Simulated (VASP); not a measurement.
# TaN (P6/mmm) in VASP: single point with PBE

Aim: the single point of TaN with PBE.

Everything below comes from runs of VASP 6.6.1. Logs are shortened: lines on timing, memory, paths and dates and some standing lists are left out, and cuts for length are marked.

**1. The cell of the first run**

It takes space group P6/mmm (No. 191, hexagonal). The conventional cell has a = 5.185 Å, b = 5.185 Å, c = 2.908 Å, α = 90.00°, β = 90.00°, γ = 120.00°. Within 3.4 Å of Ta (site symmetry 6/mmm) lie 6 N at 2.59 Å and 14 Ta at 2.91 to 3.33 Å. Ta (site symmetry -6m2) has 6 N at 2.09 Å and 5 Ta at 2.91 to 2.99 Å within 3.0 Å. Within 3.0 Å of N (site symmetry mmm) lie 6 Ta at 2.09 to 2.59 Å and 6 N at 2.59 to 2.91 Å.

**2. Single point, PBE, collinear spin**

Input file INCAR:

```
ALGO = Normal
EDIFF = 1E-6
ENCUT = 600
GGA = PE
GGA_COMPAT = False
ISIF = 2
ISMEAR = 0
ISPIN = 2
LASPH = True
LCHARG = False
LMAXMIX = 4
LORBIT = 11
LREAL = False
LWAVE = False
MAGMOM = 2 2 2 0 0 0
NBANDS = 37
NELM = 200
PREC = Accurate
SIGMA = 0.05
```

Input file KPOINTS:

```
k-points
0
Gamma
  4 4 7
```

Input file POSCAR:

```
TaN
1.0
    5.1850002000      0.0000000000      0.0000000000
   -2.5925001000      4.4903418900      0.0000000000
    0.0000000000      0.0000000000      2.9080005300
Ta N
3 3
Direct
    0.0000000000      0.0000000000      0.0000000000
    0.3333333333      0.6666666667      0.5000000000
    0.6666666667      0.3333333333      0.5000000000
    0.5000000000      0.0000000000      0.0000000000
    0.5000000000      0.5000000000      0.0000000000
    0.0000000000      0.5000000000      0.0000000000
```

Potentials or basis: VASP PAW PBE potentials, release 64 (Ta_pv, N).

On the command line:

```
$ cat potpaw_PBE.64/Ta_pv/POTCAR potpaw_PBE.64/N/POTCAR > POTCAR
$ mpirun -np 1 vasp_std > vasp.out
```

OUTCAR:

```text
EDIFF = 1E-6
   ENCUT = 600
   GGA = PE
   ISIF = 2
   ISMEAR = 0
   ISPIN = 2
   LASPH = True
   LORBIT = 11
   LREAL = False
   NELM = 200
   PREC = Accurate

 ion  position               nearest neighbor table
   1  0.000  0.000  0.000-   5 2.59   6 2.59   6 2.59   5 2.59   4 2.59   4 2.59   2 3.33   3 3.33
                             2 3.33   3 3.33   2 3.33   2 3.33   3 3.33   3 3.33   2 3.33   3 3.33
   2  0.333  0.667  0.500-   4 2.09   4 2.09   6 2.09   6 2.09   5 2.09   5 2.09   3 2.99   3 2.99
                             3 2.99   1 3.33   1 3.33   1 3.33   1 3.33   1 3.33   1 3.33
   3  0.667  0.333  0.500-   4 2.09   4 2.09   6 2.09   6 2.09   5 2.09   5 2.09   2 2.99   2 2.99
                             2 2.99   1 3.33   1 3.33   1 3.33   1 3.33   1 3.33   1 3.33
   4  0.500  0.000  0.000-   2 2.09   3 2.09   2 2.09   3 2.09   1 2.59   1 2.59
   5  0.500  0.500  0.000-   2 2.09   3 2.09   2 2.09   3 2.09   1 2.59   1 2.59
   6  0.000  0.500  0.000-   2 2.09   3 2.09   2 2.09   3 2.09   1 2.59   1 2.59

  LATTYP: Found a hexagonal cell.
 ALAT       =     5.1850002000
 C/A-ratio  =     0.5608486823

  Lattice vectors:

 A1 = (   5.1850002000,   0.0000000000,   0.0000000000)
 A2 = (  -2.5925001000,   4.4903418900,   0.0000000000)
 A3 = (   0.0000000000,   0.0000000000,   2.9080005300)

Analysis of symmetry for initial positions (statically):
=====================================================================
 Subroutine PRICEL returns:
 Original cell was already a primitive cell.

 Routine SETGRP: Setting up the symmetry group for a
 hexagonal supercell.

 Subroutine GETGRP returns: Found 24 space group operations
 (whereof 24 operations were pure point group operations)
 out of a pool of 24 trial point group operations.

The static configuration has the point symmetry D_6h.

Analysis of symmetry for dynamics (positions and initial velocities):
=====================================================================
 Subroutine PRICEL returns:
 Original cell was already a primitive cell.

 Routine SETGRP: Setting up the symmetry group for a
 hexagonal supercell.

 Subroutine GETGRP returns: Found 24 space group operations
 (whereof 24 operations were pure point group operations)
 out of a pool of 24 trial point group operations.

The dynamic configuration has the point symmetry D_6h.

Analysis of structural, dynamic, and magnetic symmetry:
=====================================================================
 Subroutine PRICEL returns:
 Original cell was already a primitive cell.

 Routine SETGRP: Setting up the symmetry group for a
 hexagonal supercell.

 Subroutine GETGRP returns: Found 24 space group operations
 (whereof 24 operations were pure point group operations)
 out of a pool of 24 trial point group operations.

The overall configuration has the point symmetry D_6h.

 Subroutine INISYM returns: Found 24 space group operations
 (whereof 24 operations are pure point group operations),
 and found     1 'primitive' translations

----------------------------------------------------------------------------------------

                                     Primitive cell

  volume of cell :      67.7053

  direct lattice vectors                    reciprocal lattice vectors
     5.185000200  0.000000000  0.000000000     0.192864023  0.111350096  0.000000000
    -2.592500100  4.490341890  0.000000000     0.000000000  0.222700192  0.000000000
     0.000000000  0.000000000  2.908000530     0.000000000  0.000000000  0.343878892

  length of vectors
     5.185000200  5.185000198  2.908000530     0.222700192  0.222700192  0.343878892

  position of ions in fractional coordinates (direct lattice)
     0.000000000  0.000000000  0.000000000
     0.333333333  0.666666667  0.500000000
     0.666666667  0.333333333  0.500000000
     0.500000000  0.000000000  0.000000000
     0.500000000  0.500000000  0.000000000
     0.000000000  0.500000000  0.000000000

  ion indices of the primitive-cell ions
   primitive index   ion index
                 1           1
                 2           2
                 3           3
                 4           4
                 5           5
                 6           6

----------------------------------------------------------------------------------------

 KPOINTS: k-points

Automatic generation of k-mesh.
 Grid dimensions read from file:
 generate k-points for:    4    4    7

 Generating k-lattice:

  Cartesian coordinates                     Fractional coordinates (reciprocal lattice)
     0.048216006  0.027837524  0.000000000     0.250000000  0.000000000  0.000000000
     0.000000000  0.055675048  0.000000000     0.000000000  0.250000000  0.000000000
     0.000000000  0.000000000  0.049125556     0.000000000  0.000000000  0.142857143

  Length of vectors
     0.055675048  0.055675048  0.049125556

  Shift w.r.t. Gamma in fractional coordinates (k-lattice)
     0.000000000  0.000000000  0.000000000

 Subroutine IBZKPT returns following result:
 ===========================================

 Found     16 irreducible k-points:

 Following reciprocal coordinates:
            Coordinates               Weight
  0.000000  0.000000  0.000000      1.000000
  0.250000  0.000000  0.000000      6.000000
  0.500000  0.000000  0.000000      3.000000
  0.250000  0.250000  0.000000      6.000000
  0.000000  0.000000  0.142857      2.000000
  0.250000  0.000000  0.142857     12.000000
[... 8 lines left out ...]
  0.500000  0.000000  0.428571      6.000000
  0.250000  0.250000  0.428571     12.000000
   k-points           NKPTS =     16   k-points in BZ     NKDIM =     16   number of bands    NBANDS=     37
   number of dos      NEDOS =    301   number of ions     NIONS =      6
   total plane-waves  NPLWV =  42336
   dimension x,y,z NGX =    42 NGY =   42 NGZ =   24
   dimension x,y,z NGXF=    84 NGYF=   84 NGZF=   48
   ions per type =               3   3
   NGX,Y,Z   is equivalent  to a cutoff of  13.47, 13.47, 13.72 a.u.
   NGXF,Y,Z  is equivalent  to a cutoff of  26.93, 26.93, 27.44 a.u.
 SYSTEM =  unknown system
   PREC   = accura    normal or accurate (medium, high low for compatibility)
   ISTART =      0    job   : 0-new  1-cont  2-samecut
   ICHARG =      2    charge: 1-file 2-atom 10-const
   ISPIN  =      2    spin polarized calculation?
   LNONCOLLINEAR =      F non collinear calculations
   LSORBIT =      F    spin-orbit coupling
   LASPH  =      T    aspherical Exc in radial PAW
   ENCUT  =  600.0 eV  44.10 Ry    6.64 a.u.  10.36 10.36  5.81*2*pi/ulx,y,z
   NELM   =    200;   NELMIN=  2; NELMDL= -5     # of ELM steps
   EDIFF  = 0.1E-05   stopping-criterion for ELM
   LREAL  =      F    real-space projection
   EDIFFG = 0.1E-04   stopping-criterion for IOM
   NSW    =      0    number of steps for IOM
   IBRION =     -1    ionic relax: 0-MD 1-quasi-New 2-CG
   NFREE  =      0    steps in history (QN), initial steepest desc. (CG)
   ISIF   =      2    stress and relaxation
   ISYM   =      2    0-nonsym 1-usesym 2-fastsym
   POTIM  = 0.5000    time-step for ionic-motion
   TEBEG  =    0.0;   TEEND  =   0.0 temperature during run
   PSTRESS=    0.0 pullay stress
   NELECT =      48.0000    total number of electrons
   NUPDOWN=      -1.0000    fix difference up-down
   EMIN   =  10.00;   EMAX   =-10.00  energy-range for DOS
   EFERMI =   0.00;   METHOD = LEGACY
   ISMEAR =     0;   SIGMA  =   0.05  broadening in eV -4-tet -1-fermi 0-gaus
   EFERMI_NEDOS =   21; number of points for ismear=-14 and -15
   IALGO  =     38    algorithm
   IMIX   =      4    mixing-type and parameters
     AMIX     =   0.40;   BMIX     =  1.00
     AMIX_MAG =   1.60;   BMIX_MAG =  1.00
  volume/ion in A,a.u.               =      11.28        76.15
  Fermi-wavevector in a.u.,A,eV,Ry     =   1.459759  2.758544 28.992586  2.130895
  Thomas-Fermi vector in A             =   2.576288
   LORBIT       =     11    0 simple, 1 ext, 2 COOP (PROOUT), +10 PAW based schemes
   GGA     = PE    functional components
   LHFCALC =     F    Hartree Fock is set to
   AEXX    =    0.0000 exact exchange contribution
   IVDW    =     0    specifies the selected vdW correction
   LEPSILON=     F    determine dielectric tensor
   LRPA    =     F    only Hartree local field effects (RPA)
 spin polarized calculation
 Gauss-broadening in eV      SIGMA  =   0.05
  energy-cutoff  :      600.00
  volume of cell :       67.71
 maximum number of plane-waves:      2280
 NGX is ok and might be reduce to    42

 number of electron      48.0000003 magnetization      -0.0002514

 number of electron      48.0000003 magnetization       0.0000239

 Free energy of the ion-electron system (eV)
  ---------------------------------------------------
  ext. energy  EPLUGINS =         0.00000000
  ---------------------------------------------------
  free energy    TOTEN  =       -64.73703893 eV

  energy without entropy =      -64.73377753  energy(sigma->0) =      -64.73540823

 E-fermi :   8.2706     XC(G=0): -13.0565

 val. band max:        8.2438868932   @ k =   0.2500   0.0000   0.4286
 cond. band min:       8.2772620553   @ k =   0.0000   0.0000   0.2857
 fundamental gap:      0.0333751620
 Fermi energy:         8.2705922678

 spin component 1

 k-point     1 :       0.0000    0.0000    0.0000
  band No.  band energies     occupation
      1     -27.9749      1.00000
      2     -27.9749      1.00000
      3     -27.5887      1.00000
      4     -27.5887      1.00000
      5     -27.3499      1.00000
      6     -27.2658      1.00000
[... 28 lines left out ...]
     35      11.9089      0.00000
     36      16.2781      0.00000

 k-point     2 :       0.2500    0.0000    0.0000
  band No.  band energies     occupation
      1     -28.0146      1.00000
      2     -27.9436      1.00000
      3     -27.5671      1.00000
      4     -27.5308      1.00000
      5     -27.3318      1.00000
      6     -27.3257      1.00000
[... 28 lines left out ...]
     35      12.0943      0.00000
     36      15.0539      0.00000
[... 505 lines left out ...]
     35      14.1506      0.00000
     36      14.8360      0.00000

 k-point    16 :       0.2500    0.2500    0.4286
  band No.  band energies     occupation
      1     -28.1794      1.00000
      2     -28.0947      1.00000
      3     -27.8679      1.00000
      4     -27.6930      1.00000
      5     -27.5401      1.00000
      6     -27.3610      1.00000
[... 28 lines left out ...]
     35      14.2456      0.00000
     36      15.1321      0.00000
 Fermi energy:         8.2705922678

 spin component 2

 k-point     1 :       0.0000    0.0000    0.0000
  band No.  band energies     occupation
      1     -27.9750      1.00000
      2     -27.9750      1.00000
      3     -27.5888      1.00000
      4     -27.5888      1.00000
      5     -27.3500      1.00000
      6     -27.2658      1.00000
[... 28 lines left out ...]
     35      11.9088      0.00000
     36      16.2781      0.00000

 k-point     2 :       0.2500    0.0000    0.0000
  band No.  band energies     occupation
      1     -28.0147      1.00000
      2     -27.9437      1.00000
      3     -27.5672      1.00000
      4     -27.5309      1.00000
      5     -27.3320      1.00000
      6     -27.3258      1.00000
[... 28 lines left out ...]
     35      12.0943      0.00000
     36      15.0539      0.00000
[... 505 lines left out ...]
     35      14.1506      0.00000
     36      14.8360      0.00000

 k-point    16 :       0.2500    0.2500    0.4286
  band No.  band energies     occupation
      1     -28.1795      1.00000
      2     -28.0949      1.00000
      3     -27.8680      1.00000
      4     -27.6932      1.00000
      5     -27.5403      1.00000
      6     -27.3612      1.00000
[... 28 lines left out ...]
     35      14.2456      0.00000
     36      15.1321      0.00000
 [bands above 36 left out]

------------------------ aborting loop because EDIFF is reached ----------------------------------------

  FORCE on cell =-STRESS in cart. coord.  units (eV):
  Direction    XX          YY          ZZ          XY          YZ          ZX
  --------------------------------------------------------------------------------------
  -------------------------------------------------------------------------------------
  Total        4.8982324      4.8982324      4.3960280      0.0000000      0.0000000      0.0000000
  in kB      115.9117072    115.9117071    104.0275482      0.0000000      0.0000000      0.0000000
  external PRESSURE =     111.9503209 kB  Pullay stress =       0.0000000 kB

 VOLUME and BASIS-vectors are now :
 -----------------------------------------------------------------------------
  energy-cutoff  :      600.00
  volume of cell :       67.71
      direct lattice vectors                 reciprocal lattice vectors
     5.185000200  0.000000000  0.000000000     0.192864023  0.111350096  0.000000000
    -2.592500100  4.490341890  0.000000000     0.000000000  0.222700192  0.000000000
     0.000000000  0.000000000  2.908000530     0.000000000  0.000000000  0.343878892

 POSITION                                       TOTAL-FORCE (eV/Angst)
 -----------------------------------------------------------------------------------
      0.00000      0.00000      0.00000         0.000000      0.000000     -0.000000
     -0.00000      2.99356      1.45400         0.000000     -0.000000     -0.000000
      2.59250      1.49678      1.45400        -0.000000      0.000000      0.000000
      2.59250      0.00000      0.00000         0.000000      0.000000     -0.000000
      1.29625      2.24517      0.00000         0.000000      0.000000     -0.000000
     -1.29625      2.24517      0.00000         0.000000      0.000000     -0.000000
 -----------------------------------------------------------------------------------
    total drift:                                0.000000      0.000000     -0.000000

  FREE ENERGIE OF THE ION-ELECTRON SYSTEM (eV)
  ---------------------------------------------------
  free  energy   TOTEN  =       -64.7370389279 eV

  energy  without entropy=      -64.7337775260  energy(sigma->0) =      -64.73540823

 total charge

# of ion       s       p       d       tot
------------------------------------------
    1        0.271   6.117   2.250   8.637
    2        0.324   6.312   2.424   9.060
    3        0.324   6.312   2.424   9.060
    4        1.249   2.556   0.000   3.805
    5        1.249   2.556   0.000   3.805
    6        1.249   2.556   0.000   3.805
--------------------------------------------------
tot          4.666  26.409   7.099  38.174

 magnetization (x)

# of ion       s       p       d       tot
------------------------------------------
    1        0.000  -0.000   0.000   0.000
    2        0.000  -0.000  -0.000  -0.000
    3        0.000  -0.000  -0.000  -0.000
    4        0.000  -0.000   0.000  -0.000
    5        0.000  -0.000   0.000  -0.000
    6        0.000  -0.000   0.000  -0.000
--------------------------------------------------
tot          0.000  -0.000   0.000   0.000
```

Wall time 2.3 min (1 thread of Intel Xeon 8259CL, shared host); peak memory 0.27 GiB.

Results:

* Free energy: -64.7370 eV
* Pressure: 11.2 GPa
* Band gap on the k mesh: zero (filled and empty bands overlap)
* Net moment: 0.00 μB per cell
* Valence electrons inside the program's atomic spheres: Ta 8.64, 9.06 (each value once); N 3.81

Stress tensor (GPa, compression positive):
```
11.59  0.00  0.00
 0.00 11.59  0.00
 0.00  0.00 10.40
```

Caveat: the cell stands under pressure; spin-orbit coupling is left out, which moves the levels of the heavy elements.

The gap in the log of VASP goes by the Fermi energy; the results here count the filled bands.